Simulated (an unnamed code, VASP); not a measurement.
## One calculation of VSi, two programs

File POSCAR:

```
VSi
1.0
    2.7535133844      0.0000000000      0.0000000000
    0.0000000000      2.7535133844      0.0000000000
    0.0000000000      0.0000000000      2.7535133844
V Si
1 1
Direct
    0.5000000000      0.5000000000      0.5000000000
    0.0000000000      0.0000000000      0.0000000000
```

File INCAR.step1:

```
PREC = Accurate
ENCUT = 600
ISMEAR = 0
SIGMA = 0.1
LREAL = False
LASPH = True
NELM = 60
GGA = PE
ALGO = Normal
EDIFF = 1E-4
LWAVE = True
LCHARG = False
```

File INCAR.step2:

```
PREC = Accurate
ENCUT = 600
EDIFF = 1E-6
ISMEAR = 0
SIGMA = 0.1
LREAL = False
LASPH = True
NELM = 60
ALGO = Normal
ISIF = 3
LWAVE = False
LCHARG = False
METAGGA = R2SCAN
LMIXTAU = True
IBRION = 2
NSW = 80
EDIFFG = -0.05
ISTART = 1
```

The input KPOINTS:

```
regular mesh
0
Gamma
  8 8 8
```

Input for the unnamed code:

```yaml
crystal:
  lattice:
    - [2.7535133844, 0.0, 0.0]
    - [0.0, 2.7535133844, 0.0]
    - [0.0, 0.0, 2.7535133844]
  atoms:
    - { symbol: V, position: [0.5, 0.5, 0.5] }
    - { symbol: Si, position: [0.0, 0.0, 0.0] }
basis:
  ecutwfc: 500
kpoints:
  mp_grid: { grid: [8, 8, 8] }
hamiltonian:
  xc: r2scan
scf:
  occupations: { method: gaussian, width: 0.1 }
output:
  forces: true
  stress: true
  eigenvalues: true
relax:
  adjacent_minimum: "off"
  f_tol: 0.05
  max_steps: 60
  cell: { stress_tol: 0.5 }
```

Alike in both runs: task relaxation of cell and atoms; functional r2SCAN; k mesh 8 × 8 × 8; occupations gaussian, width 0.1 eV; no spin polarisation.

|  | VASP | unnamed code |
| --- | --- | --- |
| version | VASP 6.6.1 | unnamed code |
| potentials or method | VASP PAW PBE potentials, release 64 (V_sv, Si), cutoff 600 eV | scalar-relativistic, plane waves, PAW |
| valence electrons in the cell | 17 | 17 |

|  | VASP | unnamed code | unnamed code less VASP |
| --- | --- | --- | --- |
| gap on the k mesh at the Fermi level, each at its own relaxed structure (eV) | none | none | - |
| relaxed volume (Å³/atom) | 12.90 | 12.84 | -0.057 |
| relaxed cell length with the largest relative difference (Å) | 2.955 | 2.951 | -0.0043 |

VASP's potentials were made for PBE, not for r2SCAN. A gap of «none» marks a metal or a gap that the smearing closes.

Noted on VASP's run: the volume moved by over 15 %.

Time and hardware:

|  | unnamed code | VASP |
| --- | --- | --- |
| wall time | 12 s | not given |
| run on | 1 thread | 1 core |
| processor | Arm Neoverse V1 | Intel Xeon 8259CL |
| launch command | `dft run input.yaml --threads 1 --pin off --max-ram 2560MiB --backend cpu --events-out ev --progress --plain --runs-dir out` | `mpirun -np 1 vasp_std > vasp.out` |

Each run was timed once on a host shared with other jobs, which can slow it. The unnamed code's time covers its whole relaxation, of 5 steps. The unnamed code was a development build.
